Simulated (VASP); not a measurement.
Crystal: CdO.

```
CELL_PARAMETERS angstrom
0.00000 2.31775 2.31775
2.31775 0.00000 2.31775
2.31775 2.31775 0.00000
ATOMIC_POSITIONS crystal
Cd 0.00000 0.00000 0.00000
O 0.50000 0.50000 0.50000
```

Program: VASP 6.6.1. Alike in all runs: task single point; potentials or basis VASP PAW PBE potentials, release 64 (Cd, O); no spin polarisation; cell as given; k mesh 10 × 10 × 10; cutoff (eV) 600; smearing fermi-dirac 0.05 eV.

Question: Order these runs on this cell by their pressure, lowest first.
A. level PBE+D3(BJ)
B. level RPBE+D3(BJ)
C. level BLYP

Answer: B (-3.7 GPa), A (10.7 GPa), C (21.2 GPa).

Caveats: the PAW data sets were made with another functional, which shifts forces and pressure a little (at least some runs); the cell stands under pressure (at least some runs); the cell stands under tension (at least some runs).

Run times: 3 timed runs behind this (inputs of 2 atoms) took 18 to 43 s of wall time each, on one MPI rank of AMD EPYC 7R43 (Zen 3) or AMD EPYC 9R14 (Zen 4). The hosts were shared, so the times are rough.
